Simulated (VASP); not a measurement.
TiO3: relaxation of cell and atoms with PBE

TiO3:

```
Ti O
1.0
     3.77762    0.00000    0.00000
     0.00000    4.69897    0.00000
     0.00000    0.00000    3.97524
Ti O
2 6
Direct
  0.00000 0.00000 0.67000
  0.50000 0.50000 0.33000
  0.00000 0.25000 0.16700
  0.00000 0.75000 0.16700
  0.50000 0.75000 0.83300
  0.50000 0.25000 0.83300
  0.50000 0.00000 0.33000
  0.00000 0.50000 0.67000
```

```
Program                : VASP 6.6.1
Task                   : relaxation of cell and atoms
Functional             : PBE
Potentials or basis    : VASP PAW PBE potentials, release 64 (Ti_sv, O)
Cutoff                 : 600 eV
k mesh                 : 4 × 4 × 4
Occupations            : gaussian, width 0.1 eV
Spin                   : no spin polarisation
Dipole correction      : no
Further INCAR settings : ALGO = Normal; EDIFF = 1e-07; IBRION = 2; EDIFFG = -0.04; NSW = 90; ISIF = 3
```

```json
{
  "Relaxed volume": "8.52 Å³/atom",
  "Relaxed cell": "a = 3.733 Å, b = 3.566 Å, c = 5.120 Å, α = 90.00°, β = 90.00°, γ = 90.00°",
  "Space group after relaxing (to 0.1 Å)": "Pmmn (No. 59)",
  "Pressure after relaxing": "-0.1 GPa",
  "Largest force after relaxing": "0.015 eV/Å",
  "Band gap on the k mesh": "1.15 eV (least direct gap 1.46 eV)"
}
```

Forces on the atoms (eV/Å):
```
Ti   0.000  0.000 -0.015
Ti   0.000  0.000  0.015
O    0.000 -0.007 -0.003
O    0.000  0.007 -0.003
O    0.000 -0.007  0.003
O    0.000  0.007  0.003
O    0.000  0.000 -0.003
O    0.000  0.000  0.003
```

Stress tensor (GPa, compression positive):
```
 0.15  0.00  0.00
 0.00 -0.13  0.00
 0.00  0.00 -0.17
```

Final structure:
```
Ti O
1.0
     3.73278    0.00000    0.00000
     0.00000    3.56588    0.00000
     0.00000    0.00000    5.11996
Ti O
2 6
Direct
  0.00000 0.00000 0.73063
  0.50000 0.50000 0.26937
  0.00000 0.19793 0.13129
  0.00000 0.80207 0.13129
  0.50000 0.69793 0.86871
  0.50000 0.30207 0.86871
  0.50000 0.00000 0.43773
  0.00000 0.50000 0.56227
```

Levels at points of the mesh, in eV from the valence-band top:
| k point | band 26 | band 27 | band 28 | band 29 | band 30 | band 31 | band 32 | band 33 | band 34 | band 35 |
| --- | --- | --- | --- | --- | --- | --- | --- | --- | --- | --- |
| (0.00, 0.00, 0.00) | -2.69 | -1.44 | -1.19 | -1.02 | -0.81 | 1.29 | 1.59 | 2.17 | 2.64 | 2.96 |
| (0.50, 0.00, 0.00) | -2.25 | -2.05 | -2.05 | -0.21 | -0.21 | 1.48 | 1.48 | 1.76 | 1.76 | 2.10 |
| (0.00, 0.50, 0.00) | -3.54 | -1.68 | -1.68 | -1.12 | -1.12 | 1.30 | 1.30 | 1.73 | 1.73 | 2.44 |
| (0.50, 0.50, 0.00) | -2.71 | -2.03 | -2.03 | -1.26 | -1.26 | 1.15 | 1.15 | 2.06 | 2.06 | 2.21 |
| (0.00, 0.00, 0.50) | -2.85 | -1.67 | -1.61 | -1.30 | -1.20 | 1.42 | 1.76 | 2.26 | 2.47 | 2.70 |
| (0.50, 0.00, 0.50) | -2.78 | -2.18 | -2.18 | -0.40 | -0.40 | 1.61 | 1.61 | 2.00 | 2.00 | 2.17 |
| (0.00, 0.50, 0.50) | -3.08 | -2.00 | -2.00 | -1.96 | -1.96 | 1.82 | 1.82 | 1.83 | 1.83 | 2.02 |
| (0.50, 0.50, 0.50) | -2.56 | -2.36 | -2.36 | -1.09 | -1.09 | 1.28 | 1.28 | 1.81 | 1.81 | 2.38 |

Wall time 32 min on 1 thread of AMD EPYC 7R13 Processor (Zen 3) (shared host), peak memory 0.21 GiB.

Caveat: a cell axis changed by over 15 % at a fixed basis, so the end point is rough. A k mesh can miss the band edges.
